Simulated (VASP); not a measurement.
# LiO3 (ReO3 type) (Pm-3m) in VASP: further runs, part 2 of 2

VASP 6.6.1. The steps go on from the part before.

**3. Single point, PBE**

This run uses another cell than the first one, of 12.21 Å³/atom.

INCAR

```
ALGO     = Normal         # electronic algorithm
EDIFF    = 1E-6           # SCF threshold, eV
ENCUT    = 750            # plane-wave cutoff, eV
GGA      = PE             # functional
GGA_COMPAT= False        
ISIF     = 2              # what is computed and relaxed
ISMEAR   = -1             # smearing method
LASPH    = True           # aspherical terms in the spheres
LCHARG   = False          # write CHGCAR
LREAL    = False          # projectors in reciprocal space
LWAVE    = False          # write WAVECAR
NBANDS   = 18             # bands
NELM     = 120            # most SCF steps
PREC     = Accurate       # precision mode
SIGMA    = 0.06122561905347299 # smearing width, eV
```

KPOINTS

```
k-points
0
Gamma
  15 15 15
```

POSCAR

```
LiO3
1.0
    3.6550654955      0.0000000000      0.0000000000
    0.0000000000      3.6550654955      0.0000000000
    0.0000000000      0.0000000000      3.6550654955
Li O
1 3
Direct
    0.0000000000      0.0000000000      0.0000000000
    0.5000000000      0.0000000000      0.0000000000
    0.0000000000      0.5000000000      0.0000000000
    0.0000000000      0.0000000000      0.5000000000
```

Potentials or basis: VASP PAW PBE potentials, release 64 (Li_sv, O).

Launch:

```
> cat potpaw_PBE.64/Li_sv/POTCAR potpaw_PBE.64/O/POTCAR > POTCAR
> mpirun -np 1 vasp_std > vasp.out
```

OUTCAR:

```text
EDIFF = 1E-6
   ENCUT = 750
   GGA = PE
   ISIF = 2
   ISMEAR = -1
   LASPH = True
   LREAL = False
   NELM = 120
   PREC = Accurate

 ion  position               nearest neighbor table
   1  0.000  0.000  0.000-   2 1.83   3 1.83   4 1.83   4 1.83   3 1.83   2 1.83
   2  0.500  0.000  0.000-   1 1.83   1 1.83
   3  0.000  0.500  0.000-   1 1.83   1 1.83
   4  0.000  0.000  0.500-   1 1.83   1 1.83

  LATTYP: Found a simple cubic cell.
 ALAT       =     3.6550654955

  Lattice vectors:

 A1 = (   3.6550654955,   0.0000000000,   0.0000000000)
 A2 = (   0.0000000000,   3.6550654955,   0.0000000000)
 A3 = (   0.0000000000,   0.0000000000,   3.6550654955)

Analysis of symmetry for initial positions (statically):
=====================================================================
 Subroutine PRICEL returns:
 Original cell was already a primitive cell.

 Routine SETGRP: Setting up the symmetry group for a
 simple cubic supercell.

 Subroutine GETGRP returns: Found 48 space group operations
 (whereof 48 operations were pure point group operations)
 out of a pool of 48 trial point group operations.

The static configuration has the point symmetry O_h .

Analysis of symmetry for dynamics (positions and initial velocities):
=====================================================================
 Subroutine PRICEL returns:
 Original cell was already a primitive cell.

 Routine SETGRP: Setting up the symmetry group for a
 simple cubic supercell.

 Subroutine GETGRP returns: Found 48 space group operations
 (whereof 48 operations were pure point group operations)
 out of a pool of 48 trial point group operations.

The dynamic configuration has the point symmetry O_h .

 Subroutine INISYM returns: Found 48 space group operations
 (whereof 48 operations are pure point group operations),
 and found     1 'primitive' translations

----------------------------------------------------------------------------------------

                                     Primitive cell

  volume of cell :      48.8299

  direct lattice vectors                    reciprocal lattice vectors
     3.655065496  0.000000000  0.000000000     0.273592909  0.000000000  0.000000000
     0.000000000  3.655065496  0.000000000     0.000000000  0.273592909  0.000000000
     0.000000000  0.000000000  3.655065496     0.000000000  0.000000000  0.273592909

  length of vectors
     3.655065496  3.655065496  3.655065496     0.273592909  0.273592909  0.273592909

  position of ions in fractional coordinates (direct lattice)
     0.000000000  0.000000000  0.000000000
     0.500000000  0.000000000  0.000000000
     0.000000000  0.500000000  0.000000000
     0.000000000  0.000000000  0.500000000

  ion indices of the primitive-cell ions
   primitive index   ion index
                 1           1
                 2           2
                 3           3
                 4           4

----------------------------------------------------------------------------------------

 KPOINTS: k-points

Automatic generation of k-mesh.
 Grid dimensions read from file:
 generate k-points for:   15   15   15

 Generating k-lattice:

  Cartesian coordinates                     Fractional coordinates (reciprocal lattice)
     0.018239527  0.000000000  0.000000000     0.066666667  0.000000000  0.000000000
     0.000000000  0.018239527  0.000000000     0.000000000  0.066666667  0.000000000
     0.000000000  0.000000000  0.018239527     0.000000000  0.000000000  0.066666667

  Length of vectors
     0.018239527  0.018239527  0.018239527

  Shift w.r.t. Gamma in fractional coordinates (k-lattice)
     0.000000000  0.000000000  0.000000000

 Subroutine IBZKPT returns following result:
 ===========================================

 Found    120 irreducible k-points:

 Following reciprocal coordinates:
            Coordinates               Weight
  0.000000  0.000000  0.000000      1.000000
  0.066667  0.000000  0.000000      6.000000
  0.133333  0.000000  0.000000      6.000000
  0.200000  0.000000  0.000000      6.000000
  0.266667  0.000000  0.000000      6.000000
  0.333333  0.000000  0.000000      6.000000
[... 16 lines left out ...]
  0.266667  0.200000  0.000000     24.000000
  0.333333  0.200000  0.000000     24.000000
 [... further k-points ...]
   k-points           NKPTS =    120   k-points in BZ     NKDIM =    120   number of bands    NBANDS=     18
   number of dos      NEDOS =    301   number of ions     NIONS =      4
   total plane-waves  NPLWV =  46656
   dimension x,y,z NGX =    36 NGY =   36 NGZ =   36
   dimension x,y,z NGXF=    72 NGYF=   72 NGZF=   72
   ions per type =               1   3
   NGX,Y,Z   is equivalent  to a cutoff of  16.37, 16.37, 16.37 a.u.
   NGXF,Y,Z  is equivalent  to a cutoff of  32.75, 32.75, 32.75 a.u.
 SYSTEM =  unknown system
   PREC   = accura    normal or accurate (medium, high low for compatibility)
   ISTART =      0    job   : 0-new  1-cont  2-samecut
   ICHARG =      2    charge: 1-file 2-atom 10-const
   ISPIN  =      1    spin polarized calculation?
   LNONCOLLINEAR =      F non collinear calculations
   LSORBIT =      F    spin-orbit coupling
   LASPH  =      T    aspherical Exc in radial PAW
   ENCUT  =  750.0 eV  55.12 Ry    7.42 a.u.   8.16  8.16  8.16*2*pi/ulx,y,z
   NELM   =    120;   NELMIN=  2; NELMDL= -5     # of ELM steps
   EDIFF  = 0.1E-05   stopping-criterion for ELM
   LREAL  =      F    real-space projection
   EDIFFG = 0.1E-04   stopping-criterion for IOM
   NSW    =      0    number of steps for IOM
   IBRION =     -1    ionic relax: 0-MD 1-quasi-New 2-CG
   NFREE  =      0    steps in history (QN), initial steepest desc. (CG)
   ISIF   =      2    stress and relaxation
   ISYM   =      2    0-nonsym 1-usesym 2-fastsym
   POTIM  = 0.5000    time-step for ionic-motion
   TEBEG  =    0.0;   TEEND  =   0.0 temperature during run
   PSTRESS=    0.0 pullay stress
   NELECT =      21.0000    total number of electrons
   NUPDOWN=      -1.0000    fix difference up-down
   EMIN   =  10.00;   EMAX   =-10.00  energy-range for DOS
   EFERMI =   0.00;   METHOD = LEGACY
   ISMEAR =    -1;   SIGMA  =   0.06  broadening in eV -4-tet -1-fermi 0-gaus
   EFERMI_NEDOS =   21; number of points for ismear=-14 and -15
   IALGO  =     38    algorithm
   IMIX   =      4    mixing-type and parameters
     AMIX     =   0.40;   BMIX     =  1.00
     AMIX_MAG =   1.60;   BMIX_MAG =  1.00
  volume/ion in A,a.u.               =      12.21        82.38
  Fermi-wavevector in a.u.,A,eV,Ry     =   1.235718  2.335169 20.776088  1.526999
  Thomas-Fermi vector in A             =   2.370356
   LORBIT       =      0    0 simple, 1 ext, 2 COOP (PROOUT), +10 PAW based schemes
   GGA     = PE    functional components
   LHFCALC =     F    Hartree Fock is set to
   AEXX    =    0.0000 exact exchange contribution
   IVDW    =     0    specifies the selected vdW correction
   LEPSILON=     F    determine dielectric tensor
   LRPA    =     F    only Hartree local field effects (RPA)
 non-spin polarized calculation
  energy-cutoff  :      750.00
  volume of cell :       48.83
 maximum number of plane-waves:      2301
 NGX is ok and might be reduce to    36

 number of electron      21.0000005 magnetization

 Free energy of the ion-electron system (eV)
  ---------------------------------------------------
  ext. energy  EPLUGINS =         0.00000000
  ---------------------------------------------------
  free energy    TOTEN  =       -12.31469489 eV

  energy without entropy =      -12.23275144  energy(sigma->0) =      -12.27372316

 E-fermi :  -2.5918     XC(G=0):  -8.7363

 val. band max:       -2.5969249221   @ k =   0.2000   0.1333   0.1333
 cond. band min:      -2.5869639988   @ k =   0.4667   0.1333   0.0667
 fundamental gap:      0.0099609233
 Fermi energy:        -2.5918054199

 k-point     1 :       0.0000    0.0000    0.0000
  band No.  band energies     occupation
      1     -43.5184      2.00000
      2     -19.6498      2.00000
      3     -17.8919      2.00000
      4     -17.8919      2.00000
      5      -5.6797      2.00000
      6      -5.6797      2.00000
[... 10 lines left out ...]
     17      16.8755      0.00000
     18      17.0488      0.00000
[... 463 lines left out ...]
 k-point    24 :       0.3333    0.2000    0.0000
  band No.  band energies     occupation
      1     -43.5145      2.00000
      2     -19.2255      2.00000
      3     -18.4039      2.00000
      4     -18.0128      2.00000
      5      -5.2999      2.00000
      6      -5.1227      2.00000
[... 10 lines left out ...]
     17      16.0593      0.00000
     18      16.0930      0.00000

 [... further k-points ...]
[... 5 lines left out ...]
  --------------------------------------------------------------------------------------
  -------------------------------------------------------------------------------------
  Total       -0.8315940     -0.8315940     -0.8315940      0.0000000      0.0000000     -0.0000000
  in kB      -27.2857829    -27.2857829    -27.2857829      0.0000000      0.0000000     -0.0000000
  external PRESSURE =     -27.2857829 kB  Pullay stress =       0.0000000 kB

 VOLUME and BASIS-vectors are now :
 -----------------------------------------------------------------------------
  energy-cutoff  :      750.00
  volume of cell :       48.83
      direct lattice vectors                 reciprocal lattice vectors
     3.655065496  0.000000000  0.000000000     0.273592909  0.000000000  0.000000000
     0.000000000  3.655065496  0.000000000     0.000000000  0.273592909  0.000000000
     0.000000000  0.000000000  3.655065496     0.000000000  0.000000000  0.273592909

 POSITION                                       TOTAL-FORCE (eV/Angst)
 -----------------------------------------------------------------------------------
      0.00000      0.00000      0.00000         0.000000      0.000000      0.000000
      1.82753      0.00000      0.00000         0.000000      0.000000      0.000000
      0.00000      1.82753      0.00000         0.000000      0.000000      0.000000
      0.00000      0.00000      1.82753         0.000000      0.000000      0.000000
 -----------------------------------------------------------------------------------
    total drift:                                0.000000      0.000000     -0.000000

  FREE ENERGIE OF THE ION-ELECTRON SYSTEM (eV)
  ---------------------------------------------------
  free  energy   TOTEN  =       -12.3146948902 eV

  energy  without entropy=      -12.2327514375  energy(sigma->0) =      -12.27372316
```

Wall time 1.7 min (1 thread of Intel Xeon (Emerald Rapids), shared host); peak memory 0.29 GiB.

Results:

```yaml
Free_energy: -12.3147 eV
Pressure: -2.7 GPa
Band_gap_on_the_k_mesh: zero (an odd number of electrons rules out a gap without spin polarisation)
```

Levels at points of the mesh, in eV from the Fermi level:
| k point | band 8 | band 9 | band 10 | band 11 | band 12 | band 13 | band 14 | band 15 |
| --- | --- | --- | --- | --- | --- | --- | --- | --- |
| (0.00, 0.00, 0.00) | -0.20 | -0.20 | -0.20 | 0.39 | 0.39 | 0.39 | 9.37 | 17.13 |

Caveat: an odd number of electrons without spin polarisation forces a metal; a magnetic or distorted state may lie lower.
